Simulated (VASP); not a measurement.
The system is CaO.

```
Ca O
1.0
     2.90321    0.00000    0.00000
     0.00000    2.90321    0.00000
     0.00000    0.00000    2.90321
Ca O
1 1
Direct
  0.00000 0.00000 0.00000
  0.50000 0.50000 0.50000
```

Base run:

- Program: VASP 6.6.1
- Functional: HSE06
- Potentials or basis: VASP PAW PBE potentials, release 64 (Ca_sv, O)
- Cutoff: 520 eV
- k mesh: 6 × 6 × 6
- Occupations: gaussian, width 0.01 eV
- Spin: no spin polarisation

Its results: band gap on the k mesh 4.47 eV (least direct gap 4.82 eV); pressure 1.3 GPa.

**Question.** The run is repeated on the same cell with these changes: functional from HSE06 to PBE0; further incar settings from ALGO = Normal; EDIFF = 1e-07; NBANDS = 15 to ALGO = Normal; EDIFF = 1e-06; NBANDS = 15. What comes out?

**Answer.** Band gap on the k mesh 5.23 eV (least direct gap 5.58 eV); pressure 1.1 GPa.

Caveats: the structure was generated, so it needn't be the stable form of CaO; the PAW data sets were made with another functional, which shifts forces and pressure a little.

A k mesh can miss the band edges.

Wall-clock times with 2 atoms in the input: PBE0 single point, 52 min; HSE06 single point, 55 min. They ran on one MPI rank of Intel Xeon 8259CL. Launch command: `mpirun -np 1 vasp_std > vasp.out`. The times give a sense of scale, and aren't a controlled comparison. The hosts were shared with other jobs, which can slow a run.
